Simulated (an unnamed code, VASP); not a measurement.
## Two plane-wave programs on Cu6H

The input INCAR:

```
SYSTEM = Cu6H
PREC = Accurate ; ENCUT = 520
EDIFF = 1E-7 ; ISMEAR = 0
SIGMA = 0.1 ; LREAL = .FALSE.
LASPH = .TRUE. ; NELM = 60
ALGO = Normal ; ISIF = 2
LWAVE = .FALSE. ; LCHARG = .FALSE.
LDIPOL = .TRUE. ; IDIPOL = 3
DIPOL = 0.5 0.5 0.289 ; GGA = PE
NBANDS = 80
```

KPOINTS

```
Automatic mesh
0
G
  5 5 1
  0 0 0
```

The input POSCAR:

```
Cu6H
1.0
    5.1332392722      0.0000000000      0.0000000000
    0.0000000000      5.1332392722      0.0000000000
    0.0000000000      0.0000000000     21.5289058579
Cu H
12 2
Direct
    0.2500000000      0.2500000000      0.1857967157
    0.2500000000      0.7500000000      0.1857967157
    0.7500000000      0.2500000000      0.1857967157
    0.7500000000      0.7500000000      0.1857967157
    0.0000000000      0.0000000000      0.2677566944
    0.0000000000      0.5000000000      0.2677566944
    0.5000000000      0.0000000000      0.2677566944
    0.5000000000      0.5000000000      0.2677566944
    0.2500000000      0.2500000000      0.3497114952
    0.2500000000      0.7500000000      0.3497114952
    0.7500000000      0.2500000000      0.3497114952
    0.7500000000      0.7500000000      0.3497114952
    0.1866871516      1.0000000000      0.4152048375
    0.3133128484      1.0000000000      0.4152048375
```

Input for the unnamed code:

```yaml
crystal:
  lattice:
    - [5.1332392722, 0.0, 0.0]
    - [0.0, 5.1332392722, 0.0]
    - [0.0, 0.0, 21.5289058579]
  atoms:
    - { symbol: Cu, position: [0.25, 0.25, 0.1857967157] }
    - { symbol: Cu, position: [0.25, 0.75, 0.1857967157] }
    - { symbol: Cu, position: [0.75, 0.25, 0.1857967157] }
    - { symbol: Cu, position: [0.75, 0.75, 0.1857967157] }
    - { symbol: Cu, position: [0.0, 0.0, 0.2677566944] }
    - { symbol: Cu, position: [0.0, 0.5, 0.2677566944] }
    - { symbol: Cu, position: [0.5, 0.0, 0.2677566944] }
    - { symbol: Cu, position: [0.5, 0.5, 0.2677566944] }
    - { symbol: Cu, position: [0.25, 0.25, 0.3497114952] }
    - { symbol: Cu, position: [0.25, 0.75, 0.3497114952] }
    - { symbol: Cu, position: [0.75, 0.25, 0.3497114952] }
    - { symbol: Cu, position: [0.75, 0.75, 0.3497114952] }
    - { symbol: H, position: [0.1866871516, 1.0, 0.4152048375] }
    - { symbol: H, position: [0.3133128484, 1.0, 0.4152048375] }
basis:
  ecutwfc: 420
kpoints:
  mp_grid: { grid: [5, 5, 1] }
hamiltonian:
  xc: pbe
scf:
  occupations: { method: gaussian, width: 0.1 }
output:
  forces: true
  eigenvalues: true
efield:
  axis: 3
  dipole_correction: true
  ramp_width: 0.04
```

Alike in both runs: task single point; functional PBE; k mesh 5 × 5 × 1; occupations gaussian, width 0.1 eV; no spin polarisation.

```csv
,VASP,unnamed code
version,VASP 6.6.1,unnamed code
potentials or method,"VASP PAW PBE potentials, release 64 (Cu, H)","scalar-relativistic, plane waves, PAW"
plane-wave cutoff (eV),520,420
valence electrons in the cell,134,230
```

The unnamed code gave:

* gap on the k mesh at the Fermi level (eV): none
* rms of the force components (eV/Å): 1.420

Question: What did VASP give for the same quantities?

Answer: gap on the k mesh at the Fermi level (eV): none; rms of the force components (eV/Å): 1.426.

Atom by atom the forces differ by 0.012 eV/Å (rms over components). A gap of «none» marks a metal or a gap that the smearing closes. VASP's potentials hold 134 valence electrons a cell and the unnamed code's 230, so a difference there can come from the potentials and not from the codes.

Cost of the runs:

- unnamed code: 17 s of wall time on 4 threads of an Arm Neoverse V2, started by `dft run input.yaml --threads 4 --pin off --max-ram 12288MiB --backend cpu --events-out ev --progress --plain --runs-dir out`.

Each time is that of a single run on a shared host, so it is rough. A run may also have computed things that aren't shown. The unnamed code was a development build.
